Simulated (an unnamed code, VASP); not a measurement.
## Two plane-wave programs on Bi

The input INCAR:

```
PREC = Accurate
ENCUT = 520
EDIFF = 1E-7
ISMEAR = 0
SIGMA = 0.15
LREAL = False
LASPH = True
NELM = 100
ALGO = Fast
ISIF = 2
LWAVE = False
LCHARG = False
GGA = PS
NBANDS = 22
```

KPOINTS

```
Automatic mesh
0
Gamma
  12 12 4
```

Contents of POSCAR:

```
Bi
1.0
    4.5390002997      0.0000000000      0.0000000000
   -2.2695001499      3.9308895673      0.0000000000
    0.0000000000      0.0000000000     11.6515650000
Bi
2
Direct
    0.3333333333      0.6666666667      0.2500000000
    0.6666666667      0.3333333333      0.7500000000
```

Input for the unnamed code:

```yaml
crystal:
  lattice:
    - [4.5390002997, 0.0, 0.0]
    - [-2.2695001499, 3.9308895673, 0.0]
    - [0.0, 0.0, 11.651565]
  atoms:
    - { symbol: Bi, position: [0.3333333333, 0.6666666667, 0.25] }
    - { symbol: Bi, position: [0.6666666667, 0.3333333333, 0.75] }
basis:
  ecutwfc: 420
kpoints:
  mp_grid: { grid: [12, 12, 4] }
hamiltonian:
  xc: pbesol
scf:
  occupations: { method: gaussian, width: 0.15 }
output:
  forces: true
  stress: true
  eigenvalues: true
```

Change from the starting cell: strain +0.000 along x and y, -0.015 along z, atoms carried along.

Alike in both runs: task single point; functional PBEsol; k mesh 12 × 12 × 4; occupations gaussian, width 0.15 eV; no spin polarisation.

|  | VASP | unnamed code |
| --- | --- | --- |
| version | VASP 6.6.1 | unnamed code |
| potentials or method | VASP PAW PBE potentials, release 64 (Bi_d) | scalar-relativistic, plane waves, PAW |
| plane-wave cutoff (eV) | 520 | 420 |
| valence electrons in the cell | 30 | 30 |

```tsv
	VASP	unnamed code	unnamed code less VASP
gap on the k mesh at the Fermi level (eV)	none	none	-
pressure (GPa)	-3.6	-3.5	+0.03
traceless stress, the component that is largest in VASP (GPa)	3.10	3.10	0.000
```

VASP's potentials were made for PBE, not for PBEsol. A gap of «none» marks a metal or a gap that the smearing closes.

Neither program's run includes spin-orbit coupling.
